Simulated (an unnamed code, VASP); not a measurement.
**One calculation of RuIBr, two programs**

```
Ru Br I
1.0
     3.73899    0.00000    0.00000
    -1.86949    3.23806    0.00000
     0.00000    0.00000   30.96499
Ru Br I
1 1 1
Direct
  0.33333 0.66667 0.28469
  0.66667 0.33333 0.34587
  0.66667 0.33333 0.24139
```

Alike in both runs: task single point; functional PBE; k mesh 12 × 12 × 1; occupations fermi-dirac, width 0.02 eV; no spin polarisation.

|  | VASP | unnamed code |
| --- | --- | --- |
| version | VASP 6.6.1 | unnamed code |
| potentials or method | VASP PAW PBE potentials, release 64 (Ru_pv, Br, I) | plane waves, PAW |
| plane-wave cutoff (eV) | 520 | 420 |
| valence electrons in the cell | 28 | 40 |

```csv
,VASP,unnamed code,unnamed code less VASP
rms of the force components (eV/Å),0.034,0.039,+0.0043
```

Atom by atom the forces differ by 0.011 eV/Å (rms over components). With one functional, cell and mesh, what is left measures potentials, basis and numerics. VASP's potentials hold 28 valence electrons a cell and the unnamed code's 40, so a difference there can come from the potentials and not from the codes.

Neither program's run includes spin-orbit coupling.

Cost of the runs:

- unnamed code: 10 s of wall time on 4 threads of an Arm Neoverse V2, started by `dft run input.yaml --threads 4 --pin off --max-ram 5529MiB --backend cpu --events-out ev --progress --plain --runs-dir out`.

Each run was timed once on a host shared with other jobs, which can slow it. A run may also have computed things that aren't shown. The unnamed code was a development build. These times show the scale of the cost.
